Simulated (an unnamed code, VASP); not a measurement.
Two plane-wave programs on SiO2

```
CELL_PARAMETERS angstrom
-4.50525 4.50525 2.63651
4.50525 -4.50525 2.63651
4.46363 4.54688 -2.61215
ATOMIC_POSITIONS crystal
Si 0.17581 0.17901 0.35382
Si 0.82467 0.17849 0.00319
Si 0.17533 0.82151 0.99681
Si 0.82419 0.82099 0.64618
O 0.50000 0.50000 0.50000
O 0.00000 0.50000 0.00000
O 0.50000 0.00000 0.00000
O 0.00000 0.00000 0.50000
O 0.00043 0.21652 0.21607
O 0.79683 0.99951 0.79732
O 0.20317 0.00049 0.20268
O 0.99957 0.78348 0.78393
```

Change from the starting cell: shear of c along a, cell held, atoms relaxed: +1.0 %.

Alike in both runs: functional PBE; k mesh 6 × 6 × 6; occupations gaussian, width 0.02 eV; no spin polarisation.

The unnamed code relaxed the structure, and its values are those at the end. VASP's run is a single point on that final structure, the one shown.

|  | VASP | unnamed code |
| --- | --- | --- |
| version | VASP 6.6.1 | unnamed code |
| potentials or method | VASP PAW PBE potentials, release 64 (Si, O), cutoff 520 eV | scalar-relativistic, plane waves, PAW |
| valence electrons in the cell | 64 | 64 |

VASP gave:

```
gap on the k mesh at the Fermi level (eV) : 5.35
least direct gap on the mesh (eV)         : 5.35
pressure (GPa)                            : -0.1
rms of the force components (eV/Å)        : 0.011
```

Question: Estimate the unnamed code's values.

Answer: gap on the k mesh at the Fermi level (eV): 5.35; least direct gap on the mesh (eV): 5.35; pressure (GPa): -0.1; rms of the force components (eV/Å): 0.002.

The unnamed code's warnings: stress scf threshold loose.

Cost of the runs:

- unnamed code: 169 s of wall time on 2 threads of an Arm Neoverse V2, started by `dft run input.yaml --threads 2 --pin off --max-ram 5120MiB --backend cpu --events-out ev --progress --plain --runs-dir out`.

Each time is that of a single run on a shared host, so it is rough. The unnamed code's time covers its whole relaxation, of 7 steps. The unnamed code was a development build.
